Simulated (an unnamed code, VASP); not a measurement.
# Two plane-wave programs on BeHg

File INCAR:

```
SYSTEM = BeHg
PREC = Accurate
ENCUT = 600
EDIFF = 1E-7
ISMEAR = 0
SIGMA = 0.1
LREAL = .False.
LASPH = .True.
NELM = 100
ALGO = Fast
ISIF = 3
LWAVE = .False.
LCHARG = .False.
GGA = PE
IBRION = 2
NSW = 100
EDIFFG = -0.01
```

The input KPOINTS:

```
Automatic mesh
0
Gamma
  18 18 18
  0 0 0
```

The input POSCAR:

```
BeHg
1.0
    1.7171577094      0.9914014658      3.2927547074
   -1.7171577094      0.9914014658      3.2927547074
    0.0000000000     -1.9828029316      3.2927547074
Be Hg
1 1
Direct
    0.0000000000      0.0000000000      0.0000000000
    0.5000000000      0.5000000000      0.5000000000
```

Input for the unnamed code:

```yaml
crystal:
  lattice:
    - [1.7171577094, 0.9914014658, 3.2927547074]
    - [-1.7171577094, 0.9914014658, 3.2927547074]
    - [0.0, -1.9828029316, 3.2927547074]
  atoms:
    - { symbol: Be, position: [0.0, 0.0, 0.0] }
    - { symbol: Hg, position: [0.5, 0.5, 0.5] }
basis:
  ecutwfc: 420
kpoints:
  mp_grid: { grid: [18, 18, 18] }
hamiltonian:
  xc: pbe
scf:
  occupations: { method: gaussian, width: 0.1 }
output:
  forces: true
  stress: true
  eigenvalues: true
relax:
  adjacent_minimum: "off"
  f_tol: 0.01
  max_steps: 80
  cell: { stress_tol: 0.05 }
```

Alike in both runs: task relaxation of cell and atoms; functional PBE; k mesh 18 × 18 × 18; occupations gaussian, width 0.1 eV; no spin polarisation.

```csv
,VASP,unnamed code
version,VASP 6.6.1,unnamed code
potentials or method,"VASP PAW PBE potentials, release 64 (Be, Hg)","scalar-relativistic, plane waves, PAW"
plane-wave cutoff (eV),600,420
valence electrons in the cell,14,22
```

VASP gave:

* gap on the k mesh at the Fermi level, each at its own relaxed structure (eV): none
* relaxed volume (Å³/atom): 16.39
* relaxed length of the cell vector where the two differ most in proportion (Å): 4.194

Question: What did the unnamed code give for the same quantities?

Answer: gap on the k mesh at the Fermi level, each at its own relaxed structure (eV): none; relaxed volume (Å³/atom): 16.29; relaxed length of the cell vector where the two differ most in proportion (Å): 4.197.

A gap of «none» marks a metal or a gap that the smearing closes. VASP's potentials hold 14 valence electrons a cell and the unnamed code's 22, so a difference there can come from the potentials and not from the codes.

Neither program's run includes spin-orbit coupling.

Run times:

|  | unnamed code | VASP |
| --- | --- | --- |
| wall time | 140 s | not given |
| run on | 1 thread | 1 core |
| processor | Intel Xeon Platinum 8375C (Ice Lake) | Intel Xeon Platinum 8259CL (Skylake/Cascade Lake) |
| launch command | `dft run input.yaml --threads 1 --pin off --max-ram 2560MiB --backend cpu --events-out ev --progress --plain --runs-dir out` | `mpirun -np 1 vasp_std > vasp.out` |

Each time is that of a single run on a shared host, so it is rough. The unnamed code's time covers its whole relaxation, of 10 steps. The unnamed code was a development build. These times show the scale of the cost.
